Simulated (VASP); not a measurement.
# InSb (I-4m2) in VASP: single point with PBE

Aim: the single point of InSb with PBE.

Program: VASP 6.6.1. These are calculated values, not measurements. Logs are shortened: lines on timing, memory, paths and dates and some standing lists are left out, and cuts for length are marked.

### Step 1. The cell of the first run

Symmetry: I-4m2, No. 119, tetragonal system. Conventional cell: a = 4.507 Å, b = 4.507 Å, c = 6.692 Å, α = 90.00°, β = 90.00°, γ = 90.00°. Within 3.7 Å of In (site symmetry -4m2) lie 4 Sb at 2.81 Å. Within 3.7 Å of Sb (site symmetry -4m2) lie 4 In at 2.81 Å.

### Step 2. Single point, PBE

File INCAR:

```
PREC     = Accurate       # precision mode
ENCUT    = 520            # plane-wave cutoff, eV
EDIFF    = 1E-6           # SCF threshold, eV
ISMEAR   = 0              # smearing method
SIGMA    = 0.15           # smearing width, eV
LREAL    = False          # projectors in reciprocal space
LASPH    = True           # aspherical terms in the spheres
NELM     = 80             # most SCF steps
ALGO     = Normal         # electronic algorithm
ISIF     = 2              # what is computed and relaxed
LWAVE    = False          # write WAVECAR
LCHARG   = False          # write CHGCAR
GGA      = PE             # functional
NBANDS   = 16             # bands
```

File KPOINTS:

```
regular mesh
0
Gamma
  14 14 14
```

File POSCAR:

```
InSb
1.0
    0.0000000000      3.1868473143      3.3461896800
    3.1868473143      0.0000000000      3.3461896800
    3.1868473143      3.1868473143      0.0000000000
In Sb
1 1
Direct
    0.0000000000      0.0000000000      0.0000000000
    0.7500000000      0.7500000000      0.7500000000
```

Potentials or basis: VASP PAW PBE potentials, release 64 (In_d, Sb).

Run with:

```console
cat potpaw_PBE.64/In_d/POTCAR potpaw_PBE.64/Sb/POTCAR > POTCAR
mpirun -np 1 vasp_std > vasp.out
```

OUTCAR:

```text
PREC = Accurate
   ENCUT = 520
   EDIFF = 1E-6
   ISMEAR = 0
   LREAL = False
   LASPH = True
   NELM = 80
   ISIF = 2
   GGA = PE

 ion  position               nearest neighbor table
   1  0.000  0.000  0.000-   2 2.81   2 2.81   2 2.81   2 2.81
   2  0.750  0.750  0.750-   1 2.81   1 2.81   1 2.81   1 2.81

  LATTYP: Found a body centered tetragonal cell.
 ALAT       =     4.5068826931
 C/A-ratio  =     1.4849242405

  Lattice vectors:

 A1 = (  -3.1868473143,   0.0000000000,   3.3461896800)
 A2 = (   3.1868473143,   0.0000000000,   3.3461896800)
 A3 = (   0.0000000000,   3.1868473143,  -3.3461896800)

Analysis of symmetry for initial positions (statically):
=====================================================================
 Subroutine PRICEL returns:
 Original cell was already a primitive cell.

 Routine SETGRP: Setting up the symmetry group for a
 body centered tetragonal supercell.

 Subroutine GETGRP returns: Found  8 space group operations
 (whereof  8 operations were pure point group operations)
 out of a pool of 16 trial point group operations.

The static configuration has the point symmetry D_2d.

Analysis of symmetry for dynamics (positions and initial velocities):
=====================================================================
 Subroutine PRICEL returns:
 Original cell was already a primitive cell.

 Routine SETGRP: Setting up the symmetry group for a
 body centered tetragonal supercell.

 Subroutine GETGRP returns: Found  8 space group operations
 (whereof  8 operations were pure point group operations)
 out of a pool of 16 trial point group operations.

The dynamic configuration has the point symmetry D_2d.

 Subroutine INISYM returns: Found  8 space group operations
 (whereof  8 operations are pure point group operations),
 and found     1 'primitive' translations

----------------------------------------------------------------------------------------

                                     Primitive cell

  volume of cell :      67.9678

  direct lattice vectors                    reciprocal lattice vectors
     0.000000000  3.186847314  3.346189680    -0.156894872  0.156894872  0.149423687
     3.186847314  0.000000000  3.346189680     0.156894872 -0.156894872  0.149423687
     3.186847314  3.186847314  0.000000000     0.156894872  0.156894872 -0.149423687

  length of vectors
     4.620928606  4.620928606  4.506882693     0.267505962  0.267505962  0.267505962

  position of ions in fractional coordinates (direct lattice)
     0.000000000  0.000000000  0.000000000
     0.750000000  0.750000000  0.750000000

  ion indices of the primitive-cell ions
   primitive index   ion index
                 1           1
                 2           2

----------------------------------------------------------------------------------------

 KPOINTS: regular mesh

Automatic generation of k-mesh.
 Grid dimensions read from file:
 generate k-points for:   14   14   14

 Generating k-lattice:

  Cartesian coordinates                     Fractional coordinates (reciprocal lattice)
    -0.011206777  0.011206777  0.010673121     0.071428571 -0.000000000  0.000000000
     0.011206777 -0.011206777  0.010673121    -0.000000000  0.071428571  0.000000000
     0.011206777  0.011206777 -0.010673121     0.000000000  0.000000000  0.071428571

  Length of vectors
     0.019107569  0.019107569  0.019107569

  Shift w.r.t. Gamma in fractional coordinates (k-lattice)
     0.000000000  0.000000000  0.000000000

 Subroutine IBZKPT returns following result:
 ===========================================

 Found    244 irreducible k-points:

 Following reciprocal coordinates:
            Coordinates               Weight
  0.000000  0.000000  0.000000      1.000000
  0.071429  0.000000  0.000000      8.000000
  0.142857 -0.000000  0.000000      8.000000
  0.214286 -0.000000  0.000000      8.000000
  0.285714 -0.000000  0.000000      8.000000
  0.357143  0.000000  0.000000      8.000000
[... 16 lines left out ...]
  0.214286  0.142857  0.000000      8.000000
  0.285714  0.142857  0.000000      8.000000
 [... further k-points ...]
   k-points           NKPTS =    244   k-points in BZ     NKDIM =    244   number of bands    NBANDS=     16
   number of dos      NEDOS =    301   number of ions     NIONS =      2
   total plane-waves  NPLWV =  46656
   dimension x,y,z NGX =    36 NGY =   36 NGZ =   36
   dimension x,y,z NGXF=    72 NGYF=   72 NGZF=   72
   ions per type =               1   1
   NGX,Y,Z   is equivalent  to a cutoff of  12.95, 12.95, 13.28 a.u.
   NGXF,Y,Z  is equivalent  to a cutoff of  25.90, 25.90, 26.56 a.u.
 SYSTEM =  unknown system
   PREC   = accura    normal or accurate (medium, high low for compatibility)
   ISTART =      0    job   : 0-new  1-cont  2-samecut
   ICHARG =      2    charge: 1-file 2-atom 10-const
   ISPIN  =      1    spin polarized calculation?
   LNONCOLLINEAR =      F non collinear calculations
   LSORBIT =      F    spin-orbit coupling
   LASPH  =      T    aspherical Exc in radial PAW
   ENCUT  =  520.0 eV  38.22 Ry    6.18 a.u.   8.59  8.59  8.38*2*pi/ulx,y,z
   NELM   =     80;   NELMIN=  2; NELMDL= -5     # of ELM steps
   EDIFF  = 0.1E-05   stopping-criterion for ELM
   LREAL  =      F    real-space projection
   EDIFFG = 0.1E-04   stopping-criterion for IOM
   NSW    =      0    number of steps for IOM
   IBRION =     -1    ionic relax: 0-MD 1-quasi-New 2-CG
   NFREE  =      0    steps in history (QN), initial steepest desc. (CG)
   ISIF   =      2    stress and relaxation
   ISYM   =      2    0-nonsym 1-usesym 2-fastsym
   POTIM  = 0.5000    time-step for ionic-motion
   TEBEG  =    0.0;   TEEND  =   0.0 temperature during run
   PSTRESS=    0.0 pullay stress
   NELECT =      18.0000    total number of electrons
   NUPDOWN=      -1.0000    fix difference up-down
   EMIN   =  10.00;   EMAX   =-10.00  energy-range for DOS
   EFERMI =   0.00;   METHOD = LEGACY
   ISMEAR =     0;   SIGMA  =   0.15  broadening in eV -4-tet -1-fermi 0-gaus
   EFERMI_NEDOS =   21; number of points for ismear=-14 and -15
   IALGO  =     38    algorithm
   IMIX   =      4    mixing-type and parameters
     AMIX     =   0.40;   BMIX     =  1.00
     AMIX_MAG =   1.60;   BMIX_MAG =  1.00
  volume/ion in A,a.u.               =      33.98       229.33
  Fermi-wavevector in a.u.,A,eV,Ry     =   1.051311  1.986690 15.037912  1.105255
  Thomas-Fermi vector in A             =   2.186349
   LORBIT       =      0    0 simple, 1 ext, 2 COOP (PROOUT), +10 PAW based schemes
   GGA     = PE    functional components
   LHFCALC =     F    Hartree Fock is set to
   AEXX    =    0.0000 exact exchange contribution
   IVDW    =     0    specifies the selected vdW correction
   LEPSILON=     F    determine dielectric tensor
   LRPA    =     F    only Hartree local field effects (RPA)
 non-spin polarized calculation
 Gauss-broadening in eV      SIGMA  =   0.15
  energy-cutoff  :      520.00
  volume of cell :       67.97
 maximum number of plane-waves:      1861
   NGX = 17   NGY = 17   NGZ = 17

 number of electron      17.9999996 magnetization

 Free energy of the ion-electron system (eV)
  ---------------------------------------------------
  ext. energy  EPLUGINS =         0.00000000
  ---------------------------------------------------
  free energy    TOTEN  =        -6.89795835 eV

  energy without entropy =       -6.89780574  energy(sigma->0) =       -6.89788205

 E-fermi :   5.2987     XC(G=0):  -8.6902

 val. band max:        5.1947280205   @ k =   0.0000   0.0000   0.0000
 cond. band min:       5.6197295371   @ k =   0.5000   0.0000   0.0000
 fundamental gap:      0.4250015166
 Fermi energy:         5.2987408010

 k-point     1 :       0.0000    0.0000    0.0000
  band No.  band energies     occupation
      1      -9.5043      2.00000
      2      -9.4938      2.00000
      3      -9.4938      2.00000
      4      -9.4159      2.00000
      5      -9.4098      2.00000
      6      -5.6063      2.00000
[... 8 lines left out ...]
     15      12.9730      0.00000
     16      13.4103      0.00000

 k-point     2 :       0.0714    0.0000    0.0000
  band No.  band energies     occupation
      1      -9.5044      2.00000
      2      -9.4950      2.00000
      3      -9.4927      2.00000
      4      -9.4161      2.00000
      5      -9.4098      2.00000
      6      -5.5596      2.00000
[... 8 lines left out ...]
     15      12.5866      0.00000
     16      13.2476      0.00000

 k-point     3 :       0.1429   -0.0000    0.0000
  band No.  band energies     occupation
      1      -9.5078      2.00000
      2      -9.4951      2.00000
      3      -9.4898      2.00000
      4      -9.4165      2.00000
      5      -9.4096      2.00000
      6      -5.4220      2.00000
[... 8 lines left out ...]
     15      12.2800      0.00000
     16      12.7504      0.00000

 k-point     4 :       0.2143   -0.0000    0.0000
  band No.  band energies     occupation
      1      -9.5163      2.00000
      2      -9.4920      2.00000
      3      -9.4858      2.00000
      4      -9.4170      2.00000
      5      -9.4091      2.00000
      6      -5.2023      2.00000
[... 8 lines left out ...]
     15      12.3612      0.00000
     16      12.5050      0.00000

 k-point     5 :       0.2857   -0.0000    0.0000
  band No.  band energies     occupation
      1      -9.5265      2.00000
      2      -9.4880      2.00000
      3      -9.4817      2.00000
      4      -9.4172      2.00000
      5      -9.4082      2.00000
      6      -4.9191      2.00000
[... 8 lines left out ...]
     15      12.5764      0.00000
     16      12.5899      0.00000

 k-point     6 :       0.3571    0.0000    0.0000
  band No.  band energies     occupation
      1      -9.5358      2.00000
      2      -9.4846      2.00000
      3      -9.4783      2.00000
      4      -9.4169      2.00000
      5      -9.4069      2.00000
      6      -4.6102      2.00000
[... 8 lines left out ...]
     15      13.0131      0.00000
     16      13.1603      0.00000
[... 267 lines left out ...]
 k-point    21 :      -0.0714    0.0714    0.0000
  band No.  band energies     occupation
      1      -9.5013      2.00000
      2      -9.4997      2.00000
      3      -9.4916      2.00000
      4      -9.4169      2.00000
      5      -9.4093      2.00000
      6      -5.4793      2.00000
[... 8 lines left out ...]
     15      12.6434      0.00000
     16      12.8170      0.00000

 k-point    22 :       0.1429    0.1429    0.0000
  band No.  band energies     occupation
      1      -9.5194      2.00000
      2      -9.4860      2.00000
      3      -9.4860      2.00000
      4      -9.4146      2.00000
      5      -9.4118      2.00000
      6      -5.3728      2.00000
[... 8 lines left out ...]
     15      12.0300      0.00000
     16      13.9467      0.00000

 k-point    23 :       0.2143    0.1429    0.0000
  band No.  band energies     occupation
      1      -9.5263      2.00000
      2      -9.4830      2.00000
      3      -9.4819      2.00000
      4      -9.4142      2.00000
      5      -9.4127      2.00000
      6      -5.2152      2.00000
[... 8 lines left out ...]
     15      12.6411      0.00000
     16      13.7219      0.00000

 k-point    24 :       0.2857    0.1429    0.0000
  band No.  band energies     occupation
      1      -9.5334      2.00000
      2      -9.4808      2.00000
      3      -9.4776      2.00000
      4      -9.4140      2.00000
      5      -9.4130      2.00000
      6      -4.9811      2.00000
[... 8 lines left out ...]
     15      13.1318      0.00000
     16      13.5807      0.00000

 [... further k-points ...]

------------------------ aborting loop because EDIFF is reached ----------------------------------------

  FORCE on cell =-STRESS in cart. coord.  units (eV):
  Direction    XX          YY          ZZ          XY          YZ          ZX
  --------------------------------------------------------------------------------------
  -------------------------------------------------------------------------------------
  Total        1.5018039      1.5018039      0.9119314      0.0000000      0.0000000      0.0000000
  in kB       35.4014252     35.4014252     21.4965949      0.0000000      0.0000000      0.0000000
  external PRESSURE =      30.7664818 kB  Pullay stress =       0.0000000 kB

 VOLUME and BASIS-vectors are now :
 -----------------------------------------------------------------------------
  energy-cutoff  :      520.00
  volume of cell :       67.97
      direct lattice vectors                 reciprocal lattice vectors
     0.000000000  3.186847314  3.346189680    -0.156894872  0.156894872  0.149423687
     3.186847314  0.000000000  3.346189680     0.156894872 -0.156894872  0.149423687
     3.186847314  3.186847314  0.000000000     0.156894872  0.156894872 -0.149423687

 POSITION                                       TOTAL-FORCE (eV/Angst)
 -----------------------------------------------------------------------------------
      0.00000      0.00000      0.00000        -0.000000     -0.000000      0.000000
      4.78027      4.78027      5.01928         0.000000      0.000000     -0.000000
 -----------------------------------------------------------------------------------
    total drift:                               -0.000000     -0.000000      0.000000

  FREE ENERGIE OF THE ION-ELECTRON SYSTEM (eV)
  ---------------------------------------------------
  free  energy   TOTEN  =        -6.8979583477 eV

  energy  without entropy=       -6.8978057425  energy(sigma->0) =       -6.89788205
```

It took 3 min on 1 thread of Intel Xeon Platinum 8488C (Sapphire Rapids), shared host; peak memory 0.41 GiB.

Results:

```
Free energy            : -6.8980 eV
Pressure               : 3.1 GPa
Band gap on the k mesh : zero (filled and empty bands touch)
```

Stress tensor (GPa, compression positive):
```
3.54 0.00 0.00
0.00 3.54 0.00
0.00 0.00 2.15
```

Caveat: the cell stands under pressure; semilocal functionals underestimate gaps, and a narrow one can read as zero; spin-orbit coupling is left out, which moves the levels of the heavy elements.

The gap in the log of VASP goes by the Fermi energy; the results here count the filled bands.